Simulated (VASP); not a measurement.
# GdMn (Pm-3m) in VASP: single point with r2SCAN+U

Aim: the single point of GdMn with r2SCAN+U.

Everything below comes from runs of VASP 6.6.1. Logs are shortened: lines on timing, memory, paths and dates and some standing lists are left out, and cuts for length are marked.

### Step 1. The cell of the first run

The structure is cubic, space group Pm-3m (No. 221). Conventional cell: a = 3.637 Å, b = 3.637 Å, c = 3.637 Å, α = 90.00°, β = 90.00°, γ = 90.00°. Within 4.1 Å of Gd (site symmetry m-3m) lie 8 Mn at 3.15 Å and 6 Gd at 3.64 Å. Within 4.1 Å of Mn (site symmetry m-3m) lie 8 Gd at 3.15 Å and 6 Mn at 3.64 Å.

### Step 2. Single point, r2SCAN+U, collinear spin, ferrimagnetic start

POSCAR reads:

```
GdMn
1.0
    3.6371248547      0.0000000000      0.0000000000
    0.0000000000      3.6371248547      0.0000000000
    0.0000000000      0.0000000000      3.6371248547
Gd Mn
1 1
Direct
    0.0000000000      0.0000000000      0.0000000000
    0.5000000000      0.5000000000      0.5000000000
```

INCAR.step1 reads:

```
SYSTEM = GdMn
ALGO     = Normal         ! electronic algorithm
EDIFF    = 1E-4           ! SCF threshold, eV
ENCUT    = 520            ! plane-wave cutoff, eV
GGA      = PE             ! functional
ISMEAR   = 0              ! smearing method
ISPIN    = 2              ! spin polarisation
LASPH    = .True.         ! aspherical terms in the spheres
LCHARG   = .False.        ! write CHGCAR
LDAU     = .True.         ! DFT+U
LDAUJ    = 0 0          
LDAUL    = 3 -1           ! shell
LDAUTYPE = 2            
LDAUU    = 2 0            ! U, eV
LMAXMIX  = 6              ! l up to which the mixer works
LREAL    = .False.        ! projectors in reciprocal space
LWAVE    = .True.         ! write WAVECAR
MAGMOM   = 7 -3.5         ! initial moments
NBANDS   = 26             ! bands
NELM     = 150            ! most SCF steps
PREC     = Accurate       ! precision mode
SIGMA    = 0.05           ! smearing width, eV
```

INCAR.step2 reads:

```
SYSTEM = GdMn
ALGO     = Normal         ! electronic algorithm
EDIFF    = 1E-7           ! SCF threshold, eV
ENCUT    = 520            ! plane-wave cutoff, eV
ISIF     = 2              ! what is computed and relaxed
ISMEAR   = 0              ! smearing method
ISPIN    = 2              ! spin polarisation
ISTART   = 1            
LASPH    = .True.         ! aspherical terms in the spheres
LCHARG   = .False.        ! write CHGCAR
LDAU     = .True.         ! DFT+U
LDAUJ    = 0 0          
LDAUL    = 3 -1           ! shell
LDAUPRINT= 1            
LDAUTYPE = 2            
LDAUU    = 2 0            ! U, eV
LMAXMIX  = 6              ! l up to which the mixer works
LMIXTAU  = .True.       
LORBIT   = 11             ! projections on sites
LREAL    = .False.        ! projectors in reciprocal space
LWAVE    = .False.        ! write WAVECAR
MAGMOM   = 7 -3.5         ! initial moments
METAGGA  = R2SCAN         ! meta-GGA
NBANDS   = 26             ! bands
NELM     = 150            ! most SCF steps
PREC     = Accurate       ! precision mode
SIGMA    = 0.05           ! smearing width, eV
```

KPOINTS reads:

```
k-points
0
Gamma
  10 10 10
  0 0 0
```

Potentials or basis: VASP PAW PBE potentials, release 64 (Gd, Mn_pv).

The run is started by

```console
$ cat potpaw_PBE.64/Gd/POTCAR potpaw_PBE.64/Mn_pv/POTCAR > POTCAR
$ cp INCAR.step1 INCAR
$ mpirun -np 1 vasp_std > vasp.out
$ cp INCAR.step2 INCAR
$ mpirun -np 1 vasp_std > vasp.out
```

OUTCAR:

```text
SYSTEM = GdMn
   EDIFF = 1E-7
   ENCUT = 520
   ISIF = 2
   ISMEAR = 0
   ISPIN = 2
   ISTART = 1
   LASPH = .True.
   LORBIT = 11
   LREAL = .False.
   METAGGA = R2SCAN
   NELM = 150
   PREC = Accurate

 ion  position               nearest neighbor table
   1  0.000  0.000  0.000-   2 3.15   2 3.15   2 3.15   2 3.15   2 3.15   2 3.15   2 3.15   2 3.15

   2  0.500  0.500  0.500-   1 3.15   1 3.15   1 3.15   1 3.15   1 3.15   1 3.15   1 3.15   1 3.15

  LATTYP: Found a simple cubic cell.
 ALAT       =     3.6371248547

  Lattice vectors:

 A1 = (   3.6371248547,   0.0000000000,   0.0000000000)
 A2 = (   0.0000000000,   3.6371248547,   0.0000000000)
 A3 = (   0.0000000000,   0.0000000000,   3.6371248547)

Analysis of symmetry for initial positions (statically):
=====================================================================
 Subroutine PRICEL returns:
 Original cell was already a primitive cell.

 Routine SETGRP: Setting up the symmetry group for a
 simple cubic supercell.

 Subroutine GETGRP returns: Found 48 space group operations
 (whereof 48 operations were pure point group operations)
 out of a pool of 48 trial point group operations.

The static configuration has the point symmetry O_h .

Analysis of symmetry for dynamics (positions and initial velocities):
=====================================================================
 Subroutine PRICEL returns:
 Original cell was already a primitive cell.

 Routine SETGRP: Setting up the symmetry group for a
 simple cubic supercell.

 Subroutine GETGRP returns: Found 48 space group operations
 (whereof 48 operations were pure point group operations)
 out of a pool of 48 trial point group operations.

The dynamic configuration has the point symmetry O_h .

Analysis of structural, dynamic, and magnetic symmetry:
=====================================================================
 Subroutine PRICEL returns:
 Original cell was already a primitive cell.

 Routine SETGRP: Setting up the symmetry group for a
 simple cubic supercell.

 Subroutine GETGRP returns: Found 48 space group operations
 (whereof 48 operations were pure point group operations)
 out of a pool of 48 trial point group operations.

The overall configuration has the point symmetry O_h .

 Subroutine INISYM returns: Found 48 space group operations
 (whereof 48 operations are pure point group operations),
 and found     1 'primitive' translations

----------------------------------------------------------------------------------------

                                     Primitive cell

  volume of cell :      48.1144

  direct lattice vectors                    reciprocal lattice vectors
     3.637124855  0.000000000  0.000000000     0.274942445  0.000000000  0.000000000
     0.000000000  3.637124855  0.000000000     0.000000000  0.274942445  0.000000000
[... 112 lines left out ...]
   U (eV)           for each species LDAUU =   2.0  0.0
   J (eV)           for each species LDAUJ =   0.0  0.0
   METAGGA = R2SCAN    functional components
   LHFCALC =     F    Hartree Fock is set to
   AEXX    =    0.0000 exact exchange contribution
   IVDW    =     0    specifies the selected vdW correction
   LEPSILON=     F    determine dielectric tensor
   LRPA    =     F    only Hartree local field effects (RPA)
 spin polarized calculation
 Gauss-broadening in eV      SIGMA  =   0.05
  energy-cutoff  :      520.00
  volume of cell :       48.11
 maximum number of plane-waves:      1328
 NGX is ok and might be reduce to    28

atom =   1  type =  1  l = 3

 onsite density matrix

spin component  1

  0.9887 -0.0000 -0.0007  0.0000  0.0000  0.0000 -0.0000
 -0.0000  0.9880 -0.0000 -0.0000 -0.0000 -0.0000  0.0000
 -0.0007 -0.0000  0.9891 -0.0000  0.0000  0.0000 -0.0000
  0.0000 -0.0000 -0.0000  0.9882  0.0000  0.0000 -0.0000
  0.0000 -0.0000  0.0000  0.0000  0.9891  0.0000  0.0007
  0.0000 -0.0000  0.0000  0.0000  0.0000  0.9897  0.0000
 -0.0000  0.0000 -0.0000 -0.0000  0.0007  0.0000  0.9887

spin component  2

  0.0022  0.0000 -0.0007 -0.0000 -0.0000  0.0000  0.0000
  0.0000  0.0030  0.0000  0.0000  0.0000 -0.0000 -0.0000
 -0.0007  0.0000  0.0025 -0.0000 -0.0000 -0.0000  0.0000
 -0.0000  0.0000 -0.0000  0.0017  0.0000 -0.0000  0.0000
 -0.0000  0.0000 -0.0000  0.0000  0.0025  0.0000  0.0007
  0.0000 -0.0000 -0.0000 -0.0000  0.0000  0.0030  0.0000
  0.0000 -0.0000  0.0000  0.0000  0.0007  0.0000  0.0022

 occupancies and eigenvectors

  o =  0.0017  v =  0.0000  0.0000  0.0000  0.0000  0.0000  0.0000  0.0000  0.7906 -0.0000  0.6124  0.0000  0.0000  0.0000 -0.0001      0.0000  0.0000  0.0000  0.0000  0.0000  0.0000  0.0000  0.0000  0.0000  0.0000  0.0000  0.0000  0.0000  0.0000
  o =  0.0017  v =  0.0000  0.0000  0.0000  0.0000  0.0000  0.0000  0.0000 -0.0001 -0.0000 -0.0000 -0.0000  0.6124 -0.0000 -0.7906      0.0000  0.0000  0.0000  0.0000  0.0000  0.0000  0.0000  0.0000  0.0000  0.0000  0.0000  0.0000  0.0000  0.0000
  o =  0.0017  v =  0.0000  0.0000  0.0000  0.0000  0.0000  0.0000  0.0000  0.0000  0.0000  0.0000 -1.0000 -0.0000 -0.0000  0.0000      0.0000  0.0000  0.0000  0.0000  0.0000  0.0000  0.0000  0.0000  0.0000  0.0000  0.0000  0.0000  0.0000  0.0000
  o =  0.0030  v =  0.0000  0.0000  0.0000  0.0000  0.0000  0.0000  0.0000  0.0000 -1.0000 -0.0000 -0.0000 -0.0000  0.0000  0.0000      0.0000  0.0000  0.0000  0.0000  0.0000  0.0000  0.0000  0.0000  0.0000  0.0000  0.0000  0.0000  0.0000  0.0000
  o =  0.0030  v =  0.0000  0.0000  0.0000  0.0000  0.0000  0.0000  0.0000 -0.0000  0.0000  0.0000 -0.0000 -0.0000  1.0000 -0.0000      0.0000  0.0000  0.0000  0.0000  0.0000  0.0000  0.0000  0.0000  0.0000  0.0000  0.0000  0.0000  0.0000  0.0000
  o =  0.0030  v =  0.0000  0.0000  0.0000  0.0000  0.0000  0.0000  0.0000 -0.6124 -0.0000  0.7906 -0.0000 -0.0000 -0.0001 -0.0000      0.0000  0.0000  0.0000  0.0000  0.0000  0.0000  0.0000  0.0000  0.0000  0.0000  0.0000  0.0000  0.0000  0.0000
  o =  0.0030  v =  0.0000  0.0000  0.0000  0.0000  0.0000  0.0000  0.0000  0.0000  0.0000 -0.0000  0.0000 -0.7906 -0.0000 -0.6124      0.0000  0.0000  0.0000  0.0000  0.0000  0.0000  0.0000  0.0000  0.0000  0.0000  0.0000  0.0000  0.0000  0.0000
  o =  0.9880  v =  0.0000  1.0000  0.0000  0.0000  0.0000 -0.0000 -0.0000  0.0000  0.0000  0.0000  0.0000  0.0000  0.0000  0.0000      0.0000  0.0000  0.0000  0.0000  0.0000  0.0000  0.0000  0.0000  0.0000  0.0000  0.0000  0.0000  0.0000  0.0000
  o =  0.9882  v =  0.0000 -0.0000  0.0000  1.0000  0.0028 -0.0000 -0.0036  0.0000  0.0000  0.0000  0.0000  0.0000  0.0000  0.0000      0.0000  0.0000  0.0000  0.0000  0.0000  0.0000  0.0000  0.0000  0.0000  0.0000  0.0000  0.0000  0.0000  0.0000
  o =  0.9882  v =  0.0001  0.0000  0.0000  0.0045 -0.6124  0.0000  0.7906  0.0000  0.0000  0.0000  0.0000  0.0000  0.0000  0.0000      0.0000  0.0000  0.0000  0.0000  0.0000  0.0000  0.0000  0.0000  0.0000  0.0000  0.0000  0.0000  0.0000  0.0000
  o =  0.9882  v = -0.7906  0.0000 -0.6124  0.0000 -0.0000 -0.0000  0.0001  0.0000  0.0000  0.0000  0.0000  0.0000  0.0000  0.0000      0.0000  0.0000  0.0000  0.0000  0.0000  0.0000  0.0000  0.0000  0.0000  0.0000  0.0000  0.0000  0.0000  0.0000
  o =  0.9897  v = -0.0000  0.0000  0.0000 -0.0000 -0.7904  0.0191 -0.6123  0.0000  0.0000  0.0000  0.0000  0.0000  0.0000  0.0000      0.0000  0.0000  0.0000  0.0000  0.0000  0.0000  0.0000  0.0000  0.0000  0.0000  0.0000  0.0000  0.0000  0.0000
  o =  0.9897  v =  0.6124  0.0000 -0.7906  0.0000 -0.0000 -0.0000 -0.0000  0.0000  0.0000  0.0000  0.0000  0.0000  0.0000  0.0000      0.0000  0.0000  0.0000  0.0000  0.0000  0.0000  0.0000  0.0000  0.0000  0.0000  0.0000  0.0000  0.0000  0.0000
  o =  0.9897  v = -0.0000  0.0000 -0.0000  0.0000  0.0151  0.9998  0.0117  0.0000  0.0000  0.0000  0.0000  0.0000  0.0000  0.0000      0.0000  0.0000  0.0000  0.0000  0.0000  0.0000  0.0000  0.0000  0.0000  0.0000  0.0000  0.0000  0.0000  0.0000

 number of electron      30.9999981 magnetization       3.6766798

 Free energy of the ion-electron system (eV)
  ---------------------------------------------------
  ext. energy  EPLUGINS =         0.00000000
  ---------------------------------------------------
  free energy    TOTEN  =       -55.83261935 eV

  energy without entropy =      -55.83097073  energy(sigma->0) =      -55.83179504

 E-fermi :   4.4300     XC(G=0): -11.4208

 val. band max:        4.4148214920   @ k =   0.5000   0.3000   0.3000
 cond. band min:       4.4301034987   @ k =   0.5000   0.5000   0.2000
 fundamental gap:      0.0152820068
 Fermi energy:         4.4299576868

 spin component 1

 k-point     1 :       0.0000    0.0000    0.0000
  band No.  band energies     occupation
      1     -42.8380      1.00000
      2     -42.8380      1.00000
      3     -42.8380      1.00000
      4     -42.5194      1.00000
      5     -19.0621      1.00000
      6     -19.0621      1.00000
[... 1385 lines left out ...]
     25       9.7819      0.00000
     26      11.1800      0.00000

 [... further k-points ...]
[... 5 lines left out ...]
  --------------------------------------------------------------------------------------
  -------------------------------------------------------------------------------------
  Total        0.0968157      0.0968157      0.0968157      0.0000000     -0.0000000      0.0000000
  in kB        3.2239000      3.2239000      3.2239000      0.0000000     -0.0000000      0.0000000
  external PRESSURE =       3.2239000 kB  Pullay stress =       0.0000000 kB

 VOLUME and BASIS-vectors are now :
 -----------------------------------------------------------------------------
  energy-cutoff  :      520.00
  volume of cell :       48.11
      direct lattice vectors                 reciprocal lattice vectors
     3.637124855  0.000000000  0.000000000     0.274942445  0.000000000  0.000000000
     0.000000000  3.637124855  0.000000000     0.000000000  0.274942445  0.000000000
     0.000000000  0.000000000  3.637124855     0.000000000  0.000000000  0.274942445

 POSITION                                       TOTAL-FORCE (eV/Angst)
 -----------------------------------------------------------------------------------
      0.00000      0.00000      0.00000         0.000000      0.000000      0.000000
      1.81856      1.81856      1.81856         0.000000      0.000000      0.000000
 -----------------------------------------------------------------------------------
    total drift:                                0.000000      0.000000      0.000000

  FREE ENERGIE OF THE ION-ELECTRON SYSTEM (eV)
  ---------------------------------------------------
  free  energy   TOTEN  =       -55.8326193460 eV

  energy  without entropy=      -55.8309707255  energy(sigma->0) =      -55.83179504

 total charge

# of ion       s       p       d       f       tot
--------------------------------------------------
    1        2.068   5.618   0.605   6.933  15.224
    2        0.403   6.177   4.843   0.000  11.422
--------------------------------------------------
tot          2.471  11.795   5.448   6.933  26.646

 magnetization (x)

# of ion       s       p       d       f       tot
--------------------------------------------------
    1        0.013  -0.118   0.289   6.899   7.084
    2       -0.082   0.003  -3.981   0.000  -4.061
--------------------------------------------------
tot         -0.070  -0.115  -3.692   6.899   3.023
```

It took 7 min on 1 thread of Intel Xeon Platinum 8488C (Sapphire Rapids), shared host; peak memory 0.28 GiB.

What came out:

| Item | Value |
| --- | --- |
| Free energy | -55.8326 eV |
| Pressure | 0.3 GPa |
| Net moment | 3.68 μB per cell |
| Site moments | Gd +7.08; Mn -4.06 μB |
| Valence electrons inside the program's atomic spheres | Gd 15.22; Mn 11.42 |

Levels at points of the mesh, in eV from the Fermi level:
Spin up:
```tsv
k point	band 13	band 14	band 15	band 16	band 17	band 18	band 19	band 20	band 21	band 22
(0.00, 0.00, 0.00)	-6.40	-6.40	-6.37	-2.13	-2.13	1.46	1.46	1.46	2.64	2.64
(0.50, 0.00, 0.00)	-6.36	-6.36	-3.63	-2.76	-0.26	0.31	1.53	1.53	1.68	1.68
(0.50, 0.50, 0.00)	-6.37	-6.36	-3.33	-2.00	0.18	0.18	0.42	0.42	2.09	2.13
(0.50, 0.50, 0.50)	-6.37	-6.37	-1.81	-1.81	-1.81	0.57	0.57	0.57	2.16	2.16
```
Spin down:
```
           k point  band 11  band 12  band 13  band 14  band 15  band 16  band 17  band 18
(0.00, 0.00, 0.00)    -3.39    -3.39    -3.39     1.77     1.77     2.62     2.62     2.62
(0.50, 0.00, 0.00)    -3.46    -3.32    -2.43    -1.91     1.68     2.39     2.39     2.65
(0.50, 0.50, 0.00)    -3.69    -2.94    -1.92     0.91     0.91     2.12     2.61     2.70
(0.50, 0.50, 0.50)    -2.93    -2.93    -1.20    -1.20    -1.20     1.06     2.74     2.74
```

Eigenvalues of the final occupation matrices:
```
    site  spin  trace                         eigenvalues
site 1 f     1   6.92  0.99 0.99 0.99 0.99 0.99 0.99 0.99
site 1 f     2   0.02  0.00 0.00 0.00 0.00 0.00 0.00 0.00
```

Caveat: the PAW data sets were made with another functional, which shifts forces and pressure a little; spin-orbit coupling is left out, which moves the levels of the heavy elements. The state reached can hang on the start; a lower one may exist.
